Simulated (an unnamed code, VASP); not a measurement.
# Two plane-wave programs on TaN

```
Ta N
1.0
     0.00000    2.19821    2.19821
     2.19821    0.00000    2.19821
     2.19821    2.19821    0.00000
Ta N
1 1
Direct
  0.00000 0.00000 0.00000
  0.50000 0.50000 0.50000
```

Alike in both runs: functional r2SCAN; k mesh 17 × 17 × 17; occupations fermi-dirac, width 0.08 eV; no spin polarisation.

The unnamed code relaxed the structure, and its values are those at the end. VASP's run is a single point on that final structure, the one shown.

|  | VASP | unnamed code |
| --- | --- | --- |
| version | VASP 6.6.1 | unnamed code |
| potentials or method | VASP PAW PBE potentials, release 64 (Ta_sv_GW, N) | PAW with the unnamed code's default frozen-core files, scalar-relativistic |
| plane-wave cutoff (eV) | 770 | 500 |
| valence electrons in the cell | 18 | 18 |

|  | VASP | unnamed code | unnamed code less VASP |
| --- | --- | --- | --- |
| pressure (GPa) | 0.0 | 0.0 | -0.03 |

VASP's potentials were made for PBE, not for r2SCAN.

Spin-orbit coupling is off throughout.

How long it took:

|  | unnamed code | VASP |
| --- | --- | --- |
| wall time | 35 s | not given |
| run on | 1 thread | 1 core |
| processor | Arm Neoverse V1 | Intel Xeon Platinum 8259CL (Skylake/Cascade Lake) |
| launch command | `dft run input.yaml --threads 1 --pin off --max-ram 2048MiB --backend cpu --events-out ev --progress --plain --runs-dir out` | `mpirun -np 1 vasp_std > vasp.out` |

Each run was timed once on a host shared with other jobs, which can slow it. The unnamed code's time covers its whole relaxation, of 5 steps. The unnamed code was a development build.
